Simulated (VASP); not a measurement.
Wanted: the native input for a VASP 6.6.1 run.

```
Task                   : single point
Functional             : PBE
Potentials or basis    : VASP PAW PBE potentials, release 64 (Zn, Se)
Cutoff                 : 500 eV
k mesh                 : 8 × 8 × 8
Occupations            : fermi-dirac, width 0.1 eV
Spin                   : no spin polarisation
Dipole correction      : no
Further INCAR settings : ALGO = Normal; EDIFF = 1e-06; NBANDS = 16
```

The structure of ZnSe (zinc blende type) lies in POSCAR:

```
ZnSe
1.0
    0.0000000000      2.8700000000      2.8700000000
    2.8700000000      0.0000000000      2.8700000000
    2.8700000000      2.8700000000      0.0000000000
Zn Se
1 1
Direct
    0.0000000000      0.0000000000      0.0000000000
    0.2500000000      0.2500000000      0.2500000000
```

One way to write it, as run:

INCAR

```
PREC = Accurate
ENCUT = 500
EDIFF = 1E-6
ISMEAR = -1
SIGMA = 0.1
LREAL = False
LASPH = True
NELM = 120
ALGO = Normal
ISIF = 2
LWAVE = False
LCHARG = False
GGA = PE
NBANDS = 16
GGA_COMPAT = False
```

KPOINTS

```
regular mesh
0
Gamma
  8 8 8
```

Potentials or basis: VASP PAW PBE potentials, release 64 (Zn, Se).

Run with:

```bash
$ cat potpaw_PBE.64/Zn/POTCAR potpaw_PBE.64/Se/POTCAR > POTCAR
$ mpirun -np 1 vasp_std > vasp.out
```

Results of the run:

```
Pressure               : 0.0 GPa
Band gap on the k mesh : 1.14 eV
```

It took 28 s on 1 thread of Intel(R) Xeon(R) Processor (Emerald Rapids) (shared host), peak memory 0.18 GiB.
